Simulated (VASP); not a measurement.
Crystal: SrPrI.

```
Sr Pr I
1.0
     4.69267    0.00000    0.00000
     0.00000    4.69267    0.00000
     0.00000    0.00000    5.79847
Sr Pr I
1 1 1
Direct
  0.50000 0.50000 0.50000
  0.00000 0.00000 0.50000
  0.00000 0.00000 0.00000
```

The cell was built from a structure type or drawn by symmetry, and may not be a known phase.

```yaml
Program: VASP 6.6.1
Task: relaxation of cell and atoms
Functional: PBE
Potentials_or_basis: VASP PAW PBE potentials, release 64 (Sr_sv, Pr_3, I), 4f in core
Cutoff: 500 eV
k_mesh: 4 × 4 × 4
Occupations: gaussian, width 0.1 eV
Spin: no spin polarisation
```

At the start: pressure 5.3 GPa; volume 42.56 Å³/atom.

Task: How do energy, volume and symmetry change on relaxing?

Result: Over 8 steps the energy falls by 185.1 meV/atom and the volume is 56.85 Å³/atom (+33.6 %); space group P4/mmm (No. 123, to 0.1 Å) before and after.

The path:
```tsv
step	energy change (eV)	largest force (eV/Å)	pressure (GPa)	volume (Å³)
1	0.0000	0.0000	5.31	127.69
2	-0.3750	0.0000	0.58	155.36
3	-0.3782	0.0000	0.95	151.24
4	-0.5224	0.0000	0.25	163.27
5	-0.5522	0.0000	-0.16	171.57
6	-0.5527	0.0000	-0.21	172.65
7	-0.5550	0.0000	0.06	169.99
8	-0.5552	0.0000	0.01	170.55
```

Final structure:
```cif
data_structure
_symmetry_space_group_name_H-M 'P 1'
_symmetry_Int_Tables_number 1
_cell_length_a 5.2352
_cell_length_b 5.2352
_cell_length_c 6.2229
_cell_angle_alpha 90.000
_cell_angle_beta 90.000
_cell_angle_gamma 90.000
_cell_volume 170.55
loop_
_atom_site_label
_atom_site_type_symbol
_atom_site_fract_x
_atom_site_fract_y
_atom_site_fract_z
_atom_site_occupancy
Sr1 Sr 0.50000 0.50000 0.50000 1
Pr1 Pr 0.00000 0.00000 0.50000 1
I1 I 0.00000 0.00000 0.00000 1
```

Caveat: the volume moved by over 15 % at a fixed basis, so the end points are rough; the run has no spin polarisation.

Cost: the PBE cell relaxation behind this (3 atoms in its input) took 3.8 min of wall time on one MPI rank of Intel Xeon Platinum 8488C (Sapphire Rapids). The command was `mpirun -np 1 vasp_std > vasp.out`. The host was shared with other jobs, which can slow a run.
